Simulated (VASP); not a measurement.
# Al32As31O (a cell with a defect) in VASP: single point with PBEsol

Aim: the single point of Al32As31O (a cell with a defect) with PBEsol.

All numbers are computed with VASP 6.6.1; they aren't measurements. Logs are shortened: lines on timing, memory, paths and dates and some standing lists are left out, and cuts for length are marked.

**1. The cell of the first run**

The cell holds a defect, 64 atoms: a = 11.348 Å, b = 11.348 Å, c = 11.348 Å, α = 90.00°, β = 90.00°, γ = 90.00°.

**2. Single point, PBEsol**

INCAR

```
SYSTEM = Al32As31O
ALGO = Normal
EDIFF = 1E-6
ENCUT = 520
GGA = PS
GGA_COMPAT = .FALSE.
ISIF = 2
ISMEAR = -1
LASPH = .TRUE.
LCHARG = .FALSE.
LREAL = Auto
LWAVE = .FALSE.
NBANDS = 166
NELECT = 256.0
NELM = 120
PREC = Accurate
SIGMA = 0.05
```

KPOINTS

```
k-points
0
G
  1 1 1
  0 0 0
```

POSCAR

```
Al32As31O
1.0
   11.3481970000      0.0000000000      0.0000000000
    0.0000000000     11.3481970000      0.0000000000
    0.0000000000      0.0000000000     11.3481970000
Al As O
32 31 1
Direct
    0.0006110000      0.9997170000      0.0007000000
    0.9973780000      0.9965580000      0.5001690000
    0.9973700000      0.4992570000      0.9974960000
    0.9997430000      0.4996220000      0.5005740000
    0.5000600000      0.9965650000      0.9974600000
    0.5004310000      0.9989110000      0.5005660000
    0.5003830000      0.4996060000      0.9998510000
    0.5161940000      0.5154610000      0.5163350000
    0.2501700000      0.2493400000      0.0005350000
    0.2529440000      0.2521090000      0.5002300000
    0.2531840000      0.7495090000      0.9976680000
    0.2504760000      0.7490940000      0.5007510000
    0.7503890000      0.2523240000      0.9976960000
    0.7499160000      0.2496390000      0.5007350000
    0.7502350000      0.7494580000      0.0001880000
    0.7341860000      0.7334120000      0.5162800000
    0.2502050000      0.9995710000      0.2503150000
    0.2532520000      0.9967420000      0.7505350000
    0.2529640000      0.4992990000      0.2530810000
    0.2505070000      0.4997380000      0.7500980000
    0.7504270000      0.9967490000      0.2533110000
    0.7503310000      0.9991830000      0.7504630000
    0.7499120000      0.4997580000      0.2506180000
    0.7344370000      0.5151810000      0.7345720000
    0.0004040000      0.2493770000      0.2502810000
    0.9975940000      0.2523200000      0.7505600000
    0.9975270000      0.7495470000      0.2533370000
    0.0000370000      0.7495070000      0.7504130000
    0.5000710000      0.2521310000      0.2530720000
    0.5005830000      0.2496640000      0.7500520000
    0.5005520000      0.7491640000      0.2505920000
    0.5161640000      0.7334090000      0.7343470000
    0.1255050000      0.1246560000      0.1256270000
    0.1253710000      0.1245220000      0.6255400000
    0.1253520000      0.6245710000      0.1255030000
    0.1251370000      0.6245100000      0.6255360000
    0.6253790000      0.1245300000      0.1255170000
    0.6253560000      0.1242720000      0.6255260000
    0.6253090000      0.6245230000      0.1252570000
    0.3758490000      0.3750460000      0.1254390000
    0.3822170000      0.3814010000      0.6259330000
    0.3758970000      0.8740410000      0.1255300000
    0.3819070000      0.8677620000      0.6251170000
    0.8748330000      0.3750950000      0.1255760000
    0.8686430000      0.3810220000      0.6251030000
    0.8751420000      0.8742900000      0.1257340000
    0.8687480000      0.8679380000      0.6257850000
    0.3758740000      0.1244850000      0.3759980000
    0.3759160000      0.1246700000      0.8749870000
    0.3821930000      0.6250340000      0.3823250000
    0.3819220000      0.6241540000      0.8687020000
    0.8748610000      0.1246850000      0.3760310000
    0.8751570000      0.1247730000      0.8752890000
    0.8685610000      0.6241250000      0.3820540000
    0.8688150000      0.6249140000      0.8689490000
    0.1253280000      0.3750550000      0.3759980000
    0.1254690000      0.3750900000      0.8750050000
    0.1254700000      0.8740100000      0.3760440000
    0.1256580000      0.8743090000      0.8752560000
    0.6258080000      0.3813840000      0.3823580000
    0.6249430000      0.3810380000      0.8687640000
    0.6249690000      0.8677920000      0.3820080000
    0.6256490000      0.8679210000      0.8688870000
    0.6251540000      0.6244670000      0.6252290000
```

Potentials or basis: VASP PAW PBE potentials, release 64 (Al, As, O).

Run with:

```console
> cat potpaw_PBE.64/Al/POTCAR potpaw_PBE.64/As/POTCAR potpaw_PBE.64/O/POTCAR > POTCAR
> mpirun -np 1 vasp_gam > vasp.out
```

OUTCAR:

```text
SYSTEM = Al32As31O
   EDIFF = 1E-6
   ENCUT = 520
   GGA = PS
   ISIF = 2
   ISMEAR = -1
   LASPH = .TRUE.
   LREAL = Auto
   NELECT = 256.0
   NELM = 120
   PREC = Accurate

 ion  position               nearest neighbor table
   1  0.001  1.000  0.001-  33 2.46  59 2.46  53 2.46  46 2.46
   2  0.997  0.997  0.500-  58 2.46  52 2.46  34 2.50  47 2.51
   3  0.997  0.499  0.997-  57 2.46  44 2.46  35 2.50  55 2.51
   4  1.000  0.500  0.501-  54 2.45  45 2.45  56 2.46  36 2.46
   5  0.500  0.997  0.997-  49 2.46  42 2.46  37 2.50  63 2.51
   6  0.500  0.999  0.501-  62 2.45  43 2.45  48 2.46  38 2.46
[... 56 lines left out ...]
  63  0.626  0.868  0.869-  15 2.45  22 2.45  32 2.49   5 2.51
  64  0.625  0.624  0.625-   8 2.14  16 2.14  32 2.14  24 2.15

  LATTYP: Found a simple cubic cell.
 ALAT       =    11.3481970000

  Lattice vectors:

 A1 = (  11.3481970000,   0.0000000000,   0.0000000000)
 A2 = (   0.0000000000,  11.3481970000,   0.0000000000)
 A3 = (   0.0000000000,   0.0000000000,  11.3481970000)

Analysis of symmetry for initial positions (statically):
=====================================================================
 Subroutine PRICEL returns:
 Original cell was already a primitive cell.

 Routine SETGRP: Setting up the symmetry group for a
 simple cubic supercell.

 Subroutine GETGRP returns: Found  1 space group operations
 (whereof  1 operations were pure point group operations)
 out of a pool of 48 trial point group operations.

The static configuration has the point symmetry C_1 .

Analysis of symmetry for dynamics (positions and initial velocities):
=====================================================================
 Subroutine PRICEL returns:
 Original cell was already a primitive cell.

 Routine SETGRP: Setting up the symmetry group for a
 simple cubic supercell.

 Subroutine GETGRP returns: Found  1 space group operations
 (whereof  1 operations were pure point group operations)
 out of a pool of 48 trial point group operations.

The dynamic configuration has the point symmetry C_1 .

 Subroutine INISYM returns: Found  1 space group operations
 (whereof  1 operations are pure point group operations),
 and found     1 'primitive' translations

----------------------------------------------------------------------------------------

                                     Primitive cell

  volume of cell :    1461.4387

  direct lattice vectors                    reciprocal lattice vectors
    11.348197000  0.000000000  0.000000000     0.088119725  0.000000000  0.000000000
     0.000000000 11.348197000  0.000000000     0.000000000  0.088119725  0.000000000
     0.000000000  0.000000000 11.348197000     0.000000000  0.000000000  0.088119725

  length of vectors
    11.348197000 11.348197000 11.348197000     0.088119725  0.088119725  0.088119725

  position of ions in fractional coordinates (direct lattice)
     0.000611000  0.999717000  0.000700000
     0.997378000  0.996558000  0.500169000
     0.997370000  0.499257000  0.997496000
     0.999743000  0.499622000  0.500574000
     0.500060000  0.996565000  0.997460000
     0.500431000  0.998911000  0.500566000
[... 56 lines left out ...]
     0.625649000  0.867921000  0.868887000
     0.625154000  0.624467000  0.625229000

  ion indices of the primitive-cell ions
   primitive index   ion index
                 1           1
                 2           2
                 3           3
                 4           4
                 5           5
                 6           6
[... 56 lines left out ...]
                63          63
                64          64

----------------------------------------------------------------------------------------

 KPOINTS: k-points

Automatic generation of k-mesh.
 Grid dimensions read from file:
 generate k-points for:    1    1    1

 Generating k-lattice:

  Cartesian coordinates                     Fractional coordinates (reciprocal lattice)
     0.088119725  0.000000000  0.000000000     1.000000000  0.000000000  0.000000000
     0.000000000  0.088119725  0.000000000     0.000000000  1.000000000  0.000000000
     0.000000000  0.000000000  0.088119725     0.000000000  0.000000000  1.000000000

  Length of vectors
     0.088119725  0.088119725  0.088119725

  Shift w.r.t. Gamma in fractional coordinates (k-lattice)
     0.000000000  0.000000000  0.000000000

 Subroutine IBZKPT returns following result:
 ===========================================

 Found      1 irreducible k-points:

 Following reciprocal coordinates:
            Coordinates               Weight
  0.000000  0.000000  0.000000      1.000000
   k-points           NKPTS =      1   k-points in BZ     NKDIM =      1   number of bands    NBANDS=    166
   number of dos      NEDOS =    301   number of ions     NIONS =     64
   total plane-waves  NPLWV = 592704
   dimension x,y,z NGX =    84 NGY =   84 NGZ =   84
   dimension x,y,z NGXF=   168 NGYF=  168 NGZF=  168
   ions per type =              32  31   1
   NGX,Y,Z   is equivalent  to a cutoff of  12.31, 12.31, 12.31 a.u.
   NGXF,Y,Z  is equivalent  to a cutoff of  24.61, 24.61, 24.61 a.u.
 SYSTEM =  Al32As31O
   PREC   = accura    normal or accurate (medium, high low for compatibility)
   ISTART =      0    job   : 0-new  1-cont  2-samecut
   ICHARG =      2    charge: 1-file 2-atom 10-const
   ISPIN  =      1    spin polarized calculation?
   LNONCOLLINEAR =      F non collinear calculations
   LSORBIT =      F    spin-orbit coupling
   LASPH  =      T    aspherical Exc in radial PAW
   ENCUT  =  520.0 eV  38.22 Ry    6.18 a.u.  21.10 21.10 21.10*2*pi/ulx,y,z
   NELM   =    120;   NELMIN=  2; NELMDL= -5     # of ELM steps
   EDIFF  = 0.1E-05   stopping-criterion for ELM
   LREAL  =      T    real-space projection
   EDIFFG = 0.1E-04   stopping-criterion for IOM
   NSW    =      0    number of steps for IOM
   IBRION =     -1    ionic relax: 0-MD 1-quasi-New 2-CG
   NFREE  =      0    steps in history (QN), initial steepest desc. (CG)
   ISIF   =      2    stress and relaxation
   ISYM   =      2    0-nonsym 1-usesym 2-fastsym
   POTIM  = 0.5000    time-step for ionic-motion
   TEBEG  =    0.0;   TEEND  =   0.0 temperature during run
   PSTRESS=    0.0 pullay stress
   NELECT =     256.0000    total number of electrons
   NUPDOWN=      -1.0000    fix difference up-down
   EMIN   =  10.00;   EMAX   =-10.00  energy-range for DOS
   EFERMI =   0.00;   METHOD = LEGACY
   ISMEAR =    -1;   SIGMA  =   0.05  broadening in eV -4-tet -1-fermi 0-gaus
   EFERMI_NEDOS =   21; number of points for ismear=-14 and -15
   IALGO  =     38    algorithm
   IMIX   =      4    mixing-type and parameters
     AMIX     =   0.40;   BMIX     =  1.00
     AMIX_MAG =   1.60;   BMIX_MAG =  1.00
  volume/ion in A,a.u.               =      22.83       154.10
  Fermi-wavevector in a.u.,A,eV,Ry     =   0.915998  1.730986 11.416005  0.839053
  Thomas-Fermi vector in A             =   2.040804
   LORBIT       =      0    0 simple, 1 ext, 2 COOP (PROOUT), +10 PAW based schemes
   GGA     = PS    functional components
   LHFCALC =     F    Hartree Fock is set to
   AEXX    =    0.0000 exact exchange contribution
   IVDW    =     0    specifies the selected vdW correction
   LEPSILON=     F    determine dielectric tensor
   LRPA    =     F    only Hartree local field effects (RPA)
 non-spin polarized calculation
  energy-cutoff  :      520.00
  volume of cell :     1461.44
 maximum number of plane-waves:     19612
   NGX = 43   NGY = 43   NGZ = 43

 number of electron     256.0000021 magnetization

 Free energy of the ion-electron system (eV)
  ---------------------------------------------------
  ext. energy  EPLUGINS =         0.00000000
  ---------------------------------------------------
  free energy    TOTEN  =      -323.94829657 eV

  energy without entropy =     -323.93175631  energy(sigma->0) =     -323.94002644

 E-fermi :   3.9725     XC(G=0):  -9.1099

 val. band max:        3.7119677785   @ k =   0.0000   0.0000   0.0000
 cond. band min:       4.1841935771   @ k =   0.0000   0.0000   0.0000
 fundamental gap:      0.4722257986
 Fermi energy:         3.9724723302

 k-point     1 :       0.0000    0.0000    0.0000
  band No.  band energies     occupation
      1     -15.8020      2.00000
      2      -8.0207      2.00000
      3      -7.3128      2.00000
      4      -7.3127      2.00000
      5      -7.3086      2.00000
      6      -7.2449      2.00000
[... 132 lines left out ...]
    139       5.9544      0.00000
    140       6.1817      0.00000
 [bands above 140 left out]

------------------------ aborting loop because EDIFF is reached ----------------------------------------

  FORCE on cell =-STRESS in cart. coord.  units (eV):
  Direction    XX          YY          ZZ          XY          YZ          ZX
  --------------------------------------------------------------------------------------
  -------------------------------------------------------------------------------------
  Total      -16.7965246    -16.7925158    -16.7968741     -0.3218775     -0.3151989     -0.3034321
  in kB      -18.4140540    -18.4096592    -18.4144372     -0.3528748     -0.3455531     -0.3326531
  external PRESSURE =     -18.4127168 kB  Pullay stress =       0.0000000 kB

 VOLUME and BASIS-vectors are now :
 -----------------------------------------------------------------------------
  energy-cutoff  :      520.00
  volume of cell :     1461.44
      direct lattice vectors                 reciprocal lattice vectors
    11.348197000  0.000000000  0.000000000     0.088119725  0.000000000  0.000000000
     0.000000000 11.348197000  0.000000000     0.000000000  0.088119725  0.000000000
     0.000000000  0.000000000 11.348197000     0.000000000  0.000000000  0.088119725

 POSITION                                       TOTAL-FORCE (eV/Angst)
 -----------------------------------------------------------------------------------
      0.00693     11.34499      0.00794         0.008638      0.002877      0.012246
     11.31844     11.30914      5.67602         0.029182      0.032164      0.013136
     11.31835      5.66567     11.31978         0.031183      0.009808      0.033132
     11.34528      5.66981      5.68061         0.005607      0.006601      0.017583
      5.67478     11.30922     11.31937         0.013206      0.032230      0.031932
      5.67899     11.33584      5.68052         0.013880      0.000512      0.015332
[... 56 lines left out ...]
      7.09999      9.84934      9.86030         0.008973     -0.022975     -0.025222
      7.09437      7.08657      7.09522         0.003630      0.013069      0.005830
 -----------------------------------------------------------------------------------
    total drift:                               -0.027903     -0.000933     -0.018345

  FREE ENERGIE OF THE ION-ELECTRON SYSTEM (eV)
  ---------------------------------------------------
  free  energy   TOTEN  =      -323.9482965719 eV

  energy  without entropy=     -323.9317563068  energy(sigma->0) =     -323.94002644
```

It took 11 min on 1 thread of Intel Xeon 8481C, shared host; peak memory 1.1 GiB.

What came out:

- Free energy: -323.9483 eV
- Largest force: 0.101 eV/Å

Forces in eV/Å, atoms in the order of the input:
```
Al   0.009  0.003  0.012
Al   0.029  0.032  0.013
Al   0.031  0.010  0.033
Al   0.006  0.007  0.018
Al   0.013  0.032  0.032
Al   0.014  0.001  0.015
Al   0.019  0.007  0.007
Al  -0.041 -0.046 -0.046
Al   0.018  0.012  0.007
Al   0.016  0.019  0.019
Al  -0.003  0.014  0.022
Al   0.023  0.003  0.009
Al   0.010 -0.001  0.022
Al   0.006  0.018  0.011
Al   0.009  0.001  0.008
Al   0.065  0.066 -0.040
Al   0.017 -0.005  0.018
Al  -0.006  0.021  0.010
Al   0.015  0.019  0.016
Al   0.026  0.001  0.006
Al   0.010  0.021 -0.002
Al   0.005 -0.001  0.007
Al   0.005  0.001  0.027
Al   0.063 -0.039  0.061
Al   0.007  0.011  0.019
Al   0.020  0.000  0.009
Al   0.022  0.011 -0.003
Al   0.007 -0.001  0.008
Al   0.022  0.018  0.016
Al   0.010  0.017  0.006
Al   0.010  0.002  0.026
Al  -0.039  0.067  0.062
As  -0.015 -0.008 -0.014
As  -0.021 -0.012 -0.022
As  -0.022 -0.008 -0.025
As  -0.016  0.000 -0.015
As  -0.020 -0.010 -0.027
As  -0.008 -0.011 -0.009
As  -0.011  0.001 -0.015
As  -0.021 -0.017  0.001
As  -0.023 -0.025 -0.013
As  -0.021  0.001 -0.020
As   0.005 -0.010 -0.013
As   0.004 -0.020 -0.034
As  -0.005 -0.001 -0.008
As  -0.014 -0.012 -0.013
As  -0.025 -0.025  0.007
As  -0.018 -0.001 -0.016
As  -0.022 -0.022 -0.001
As  -0.024 -0.014 -0.026
As   0.001 -0.009 -0.011
As  -0.001 -0.024 -0.018
As  -0.017 -0.008 -0.019
As  -0.010 -0.008  0.004
As  -0.023  0.009 -0.023
As   0.001 -0.017 -0.017
As  -0.034 -0.022  0.000
As  -0.022  0.003 -0.020
As  -0.015 -0.012 -0.014
As  -0.016 -0.023 -0.024
As  -0.008  0.000 -0.006
As  -0.008 -0.010  0.003
As   0.009 -0.023 -0.025
O    0.004  0.013  0.006
```

Caveat: the k points lie up to 0.55 Å⁻¹ apart; the cell carries a net charge on a neutralising background, which shifts energy and pressure; the cell is charged against a uniform background, so pressure and absolute levels hang on convention; the PAW data sets were made with another functional, which shifts forces and pressure a little.
